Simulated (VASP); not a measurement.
# Pd (Fm-3m) in VASP: single point with PBE

Aim: the single point of Pd with PBE.

Everything below comes from runs of VASP 6.6.1. Logs are shortened: lines on timing, memory, paths and dates and some standing lists are left out, and cuts for length are marked.

## Step 1: The cell of the first run

The structure is cubic, space group Fm-3m (No. 225). Conventional cell: a = 3.942 Å, b = 3.942 Å, c = 3.942 Å, α = 90.00°, β = 90.00°, γ = 90.00°. Pd (site symmetry m-3m) has 12 Pd at 2.79 Å within 3.7 Å.

## Step 2: Single point, PBE

POSCAR reads:

```
Pd
1.0
    0.0000000000      1.9709821452      1.9709821452
    1.9709821452      0.0000000000      1.9709821452
    1.9709821452      1.9709821452      0.0000000000
Pd
1
Direct
    0.0000000000      0.0000000000      0.0000000000
```

INCAR.step1 reads:

```
ALGO     = Normal         # electronic algorithm
EDIFF    = 1E-6           # SCF threshold, eV
ENCUT    = 400            # plane-wave cutoff, eV
GGA      = PE             # functional
GGA_COMPAT= F            
ISIF     = 2              # what is computed and relaxed
ISMEAR   = 0              # smearing method
LASPH    = T              # aspherical terms in the spheres
LCHARG   = T              # write CHGCAR
LMAXMIX  = 4              # l up to which the mixer works
LORBIT   = 11             # projections on sites
LREAL    = F              # projectors in reciprocal space
LWAVE    = F              # write WAVECAR
NBANDS   = 11             # bands
NEDOS    = 2001           # points of the DOS
NELM     = 120            # most SCF steps
PREC     = Accurate       # precision mode
SIGMA    = 0.1            # smearing width, eV
```

KPOINTS.step1 reads:

```
k-points
0
Gamma
  18 18 18
```

INCAR.step2 reads:

```
ALGO     = Normal         # electronic algorithm
EDIFF    = 1E-6           # SCF threshold, eV
ENCUT    = 400            # plane-wave cutoff, eV
GGA      = PE             # functional
GGA_COMPAT= F            
ICHARG   = 11             # starting density
ISIF     = 2              # what is computed and relaxed
ISMEAR   = -5             # smearing method
LASPH    = T              # aspherical terms in the spheres
LCHARG   = F              # write CHGCAR
LMAXMIX  = 4              # l up to which the mixer works
LORBIT   = 10             # projections on sites
LREAL    = F              # projectors in reciprocal space
LWAVE    = F              # write WAVECAR
NEDOS    = 2001           # points of the DOS
NELM     = 120            # most SCF steps
PREC     = Accurate       # precision mode
SIGMA    = 0.1            # smearing width, eV
```

KPOINTS.step2 reads:

```
k-points
0
Gamma
  27 27 27
```

Potentials or basis: VASP PAW PBE potentials, release 64 (Pd).

Command:

```bash
cat potpaw_PBE.64/Pd/POTCAR > POTCAR
cp INCAR.step1 INCAR
cp KPOINTS.step1 KPOINTS
mpirun -np 1 vasp_std > vasp.out
cp INCAR.step2 INCAR
cp KPOINTS.step2 KPOINTS
mpirun -np 1 vasp_std > vasp.out
```

OUTCAR:

```text
EDIFF = 1E-6
   ENCUT = 400
   GGA = PE
   ICHARG = 11
   ISIF = 2
   ISMEAR = -5
   LASPH = T
   LORBIT = 10
   LREAL = F
   NELM = 120
   PREC = Accurate

 ion  position               nearest neighbor table
   1  0.000  0.000  0.000-

  LATTYP: Found a face centered cubic cell.
 ALAT       =     3.9419642904

  Lattice vectors:

 A1 = (   0.0000000000,   1.9709821452,   1.9709821452)
 A2 = (   1.9709821452,   0.0000000000,   1.9709821452)
 A3 = (   1.9709821452,   1.9709821452,   0.0000000000)

Analysis of symmetry for initial positions (statically):
=====================================================================
 Subroutine PRICEL returns:
 Original cell was already a primitive cell.

 Routine SETGRP: Setting up the symmetry group for a
 face centered cubic supercell.

 Subroutine GETGRP returns: Found 48 space group operations
 (whereof 48 operations were pure point group operations)
 out of a pool of 48 trial point group operations.

The static configuration has the point symmetry O_h .

Analysis of symmetry for dynamics (positions and initial velocities):
=====================================================================
 Subroutine PRICEL returns:
 Original cell was already a primitive cell.

 Routine SETGRP: Setting up the symmetry group for a
 face centered cubic supercell.

 Subroutine GETGRP returns: Found 48 space group operations
 (whereof 48 operations were pure point group operations)
 out of a pool of 48 trial point group operations.

The dynamic configuration has the point symmetry O_h .

 Subroutine INISYM returns: Found 48 space group operations
 (whereof 48 operations are pure point group operations),
 and found     1 'primitive' translations

----------------------------------------------------------------------------------------

                                     Primitive cell

  volume of cell :      15.3136

  direct lattice vectors                    reciprocal lattice vectors
     0.000000000  1.970982145  1.970982145    -0.253680634  0.253680634  0.253680634
     1.970982145  0.000000000  1.970982145     0.253680634 -0.253680634  0.253680634
     1.970982145  1.970982145  0.000000000     0.253680634  0.253680634 -0.253680634

  length of vectors
     2.787389681  2.787389681  2.787389681     0.439387747  0.439387747  0.439387747

  position of ions in fractional coordinates (direct lattice)
     0.000000000  0.000000000  0.000000000

  ion indices of the primitive-cell ions
   primitive index   ion index
                 1           1

----------------------------------------------------------------------------------------

 KPOINTS: k-points

Automatic generation of k-mesh.
 Grid dimensions read from file:
 generate k-points for:   27   27   27

 Generating k-lattice:

  Cartesian coordinates                     Fractional coordinates (reciprocal lattice)
    -0.009395579  0.009395579  0.009395579     0.037037037  0.000000000  0.000000000
     0.009395579 -0.009395579  0.009395579     0.000000000  0.037037037  0.000000000
     0.009395579  0.009395579 -0.009395579     0.000000000  0.000000000  0.037037037

  Length of vectors
     0.016273620  0.016273620  0.016273620

  Shift w.r.t. Gamma in fractional coordinates (k-lattice)
     0.000000000  0.000000000  0.000000000

 TETIRR: Found   2653 inequivalent tetrahedra from   118098

 Subroutine IBZKPT returns following result:
 ===========================================

 Found    560 irreducible k-points:

 Following reciprocal coordinates:
            Coordinates               Weight
  0.000000  0.000000  0.000000      1.000000
  0.037037  0.000000  0.000000      8.000000
  0.074074  0.000000  0.000000      8.000000
  0.111111  0.000000  0.000000      8.000000
  0.148148  0.000000  0.000000      8.000000
  0.185185  0.000000  0.000000      8.000000
[... 16 lines left out ...]
  0.333333  0.037037  0.000000     24.000000
  0.370370  0.037037  0.000000     24.000000
 [... further k-points ...]
   k-points           NKPTS =    560   k-points in BZ     NKDIM =    560   number of bands    NBANDS=      9
   number of dos      NEDOS =   2001   number of ions     NIONS =      1
   total plane-waves  NPLWV =   5832
   dimension x,y,z NGX =    18 NGY =   18 NGZ =   18
   dimension x,y,z NGXF=    36 NGYF=   36 NGZF=   36
   ions per type =               1
   NGX,Y,Z   is equivalent  to a cutoff of  10.74, 10.74, 10.74 a.u.
   NGXF,Y,Z  is equivalent  to a cutoff of  21.47, 21.47, 21.47 a.u.
 SYSTEM =  unknown system
   PREC   = accura    normal or accurate (medium, high low for compatibility)
   ISTART =      0    job   : 0-new  1-cont  2-samecut
   ICHARG =     11    charge: 1-file 2-atom 10-const
   ISPIN  =      1    spin polarized calculation?
   LNONCOLLINEAR =      F non collinear calculations
   LSORBIT =      F    spin-orbit coupling
   LASPH  =      T    aspherical Exc in radial PAW
   ENCUT  =  400.0 eV  29.40 Ry    5.42 a.u.   4.55  4.55  4.55*2*pi/ulx,y,z
   NELM   =    120;   NELMIN=  2; NELMDL=  0     # of ELM steps
   EDIFF  = 0.1E-05   stopping-criterion for ELM
   LREAL  =      F    real-space projection
   EDIFFG = 0.1E-04   stopping-criterion for IOM
   NSW    =      0    number of steps for IOM
   IBRION =     -1    ionic relax: 0-MD 1-quasi-New 2-CG
   NFREE  =      0    steps in history (QN), initial steepest desc. (CG)
   ISIF   =      2    stress and relaxation
   ISYM   =      2    0-nonsym 1-usesym 2-fastsym
   POTIM  = 0.5000    time-step for ionic-motion
   TEBEG  =    0.0;   TEEND  =   0.0 temperature during run
   PSTRESS=    0.0 pullay stress
   NELECT =      10.0000    total number of electrons
   NUPDOWN=      -1.0000    fix difference up-down
   EMIN   =  10.00;   EMAX   =-10.00  energy-range for DOS
   EFERMI =   0.00;   METHOD = LEGACY
   ISMEAR =    -5;   SIGMA  =   0.10  broadening in eV -4-tet -1-fermi 0-gaus
   EFERMI_NEDOS =   21; number of points for ismear=-14 and -15
   IALGO  =     38    algorithm
   IMIX   =      4    mixing-type and parameters
     AMIX     =   0.40;   BMIX     =  1.00
     AMIX_MAG =   1.60;   BMIX_MAG =  1.00
  volume/ion in A,a.u.               =      15.31       103.34
  Fermi-wavevector in a.u.,A,eV,Ry     =   1.420307  2.683991 27.446641  2.017271
  Thomas-Fermi vector in A             =   2.541236
   LORBIT       =     10    0 simple, 1 ext, 2 COOP (PROOUT), +10 PAW based schemes
   GGA     = PE    functional components
   LHFCALC =     F    Hartree Fock is set to
   AEXX    =    0.0000 exact exchange contribution
   IVDW    =     0    specifies the selected vdW correction
   LEPSILON=     F    determine dielectric tensor
   LRPA    =     F    only Hartree local field effects (RPA)
 non-spin polarized calculation
 Fermi weights with tetrahedron method with Bloechl corrections
  energy-cutoff  :      400.00
  volume of cell :       15.31
 maximum number of plane-waves:       295

 number of electron       9.9999993 magnetization

 Free energy of the ion-electron system (eV)
  ---------------------------------------------------
  ext. energy  EPLUGINS =         0.00000000
  ---------------------------------------------------
  free energy    TOTEN  =        -5.21593860 eV

  energy without entropy =       -5.21593860  energy(sigma->0) =       -5.21593860

 E-fermi :   9.1450     XC(G=0): -12.9520

 val. band max:        9.1576681983   @ k =   0.4815   0.1111   0.0000
 cond. band min:       9.0611464133   @ k =   0.4074   0.0000   0.0000
 fundamental gap:     -0.0965217850
 Fermi energy:         9.1450271028

 k-point     1 :       0.0000    0.0000    0.0000
  band No.  band energies     occupation
      1       2.3097      2.00000
      2       6.4890      2.00000
      3       6.4890      2.00000
      4       6.4890      2.00000
      5       8.0033      2.00000
      6       8.0033      2.00000
      7      26.3316      0.00000
      8      30.8954      0.00000
      9      30.8955      0.00000

 k-point     2 :       0.0370    0.0000    0.0000
  band No.  band energies     occupation
      1       2.3583      2.00000
      2       6.4720      2.00000
      3       6.5058      2.00000
      4       6.5058      2.00000
      5       7.9952      2.00000
      6       7.9952      2.00000
      7      26.3810      0.00000
      8      30.5298      0.00000
      9      30.9480      0.00000

 k-point     3 :       0.0741    0.0000    0.0000
  band No.  band energies     occupation
      1       2.5019      2.00000
      2       6.4246      2.00000
      3       6.5534      2.00000
      4       6.5534      2.00000
      5       7.9739      2.00000
      6       7.9739      2.00000
      7      26.5126      0.00000
      8      29.6596      0.00000
      9      31.1016      0.00000

 k-point     4 :       0.1111    0.0000    0.0000
  band No.  band energies     occupation
      1       2.7334      2.00000
      2       6.3579      2.00000
      3       6.6231      2.00000
      4       6.6231      2.00000
      5       7.9493      2.00000
      6       7.9493      2.00000
      7      26.6561      0.00000
      8      28.6122      0.00000
      9      31.3433      0.00000
[... 205 lines left out ...]
 k-point    22 :       0.2963    0.0370    0.0000
  band No.  band energies     occupation
      1       4.1792      2.00000
      2       6.6551      2.00000
      3       6.7574      2.00000
      4       6.7669      2.00000
      5       8.2558      2.00000
      6       8.4367      2.00000
      7      22.1530      0.00000
      8      27.0486      0.00000
      9      31.1005      0.00000

 k-point    23 :       0.3333    0.0370    0.0000
  band No.  band energies     occupation
      1       4.2646      2.00000
      2       6.6348      2.00000
      3       6.6962      2.00000
      4       7.2149      2.00000
      5       8.5242      2.00000
      6       8.6249      2.00000
      7      20.7850      0.00000
      8      26.7079      0.00000
      9      30.7686      0.00000

 k-point    24 :       0.3704    0.0370    0.0000
  band No.  band energies     occupation
      1       4.2725      2.00000
      2       6.5635      2.00000
      3       6.6289      2.00000
      4       7.7960      2.00000
      5       8.8084      2.00000
      6       8.8610      1.92713
      7      19.4549      0.00000
      8      26.3706      0.00000
      9      30.3891      0.00000

 [... further k-points ...]

------------------------ aborting loop because EDIFF is reached ----------------------------------------

  FORCE on cell =-STRESS in cart. coord.  units (eV):
  Direction    XX          YY          ZZ          XY          YZ          ZX
  --------------------------------------------------------------------------------------
  -------------------------------------------------------------------------------------
  Total       -0.0115218     -0.0115218     -0.0115218      0.0000000      0.0000000     -0.0000000
  in kB       -1.2054625     -1.2054625     -1.2054625      0.0000000      0.0000000     -0.0000000
  external PRESSURE =      -1.2054625 kB  Pullay stress =       0.0000000 kB

 VOLUME and BASIS-vectors are now :
 -----------------------------------------------------------------------------
  energy-cutoff  :      400.00
  volume of cell :       15.31
      direct lattice vectors                 reciprocal lattice vectors
     0.000000000  1.970982145  1.970982145    -0.253680634  0.253680634  0.253680634
     1.970982145  0.000000000  1.970982145     0.253680634 -0.253680634  0.253680634
     1.970982145  1.970982145  0.000000000     0.253680634  0.253680634 -0.253680634

 POSITION                                       TOTAL-FORCE (eV/Angst)
 -----------------------------------------------------------------------------------
      0.00000      0.00000      0.00000         0.000000      0.000000      0.000000
 -----------------------------------------------------------------------------------
    total drift:                                0.000000     -0.000000      0.000000

  FREE ENERGIE OF THE ION-ELECTRON SYSTEM (eV)
  ---------------------------------------------------
  free  energy   TOTEN  =        -5.2159385995 eV

  energy  without entropy=       -5.2159385995  energy(sigma->0) =       -5.21593860

 total charge

# of ion       s       p       d       tot
------------------------------------------
    1        0.470   0.438   8.458   9.366
```

Wall time 52 s (1 thread of Intel Xeon 8259CL, shared host); peak memory 0.16 GiB.

Results:

```yaml
Valence_electrons_inside_the_program's_atomic_spheres: Pd 9.37
```

Levels at points of the mesh, in eV from the Fermi level:
```csv
k point,band 1,band 2,band 3,band 4,band 5,band 6,band 7,band 8,band 9
"(0.00, 0.00, 0.00)",-6.84,-2.66,-2.66,-2.66,-1.14,-1.14,17.19,21.75,21.75
```
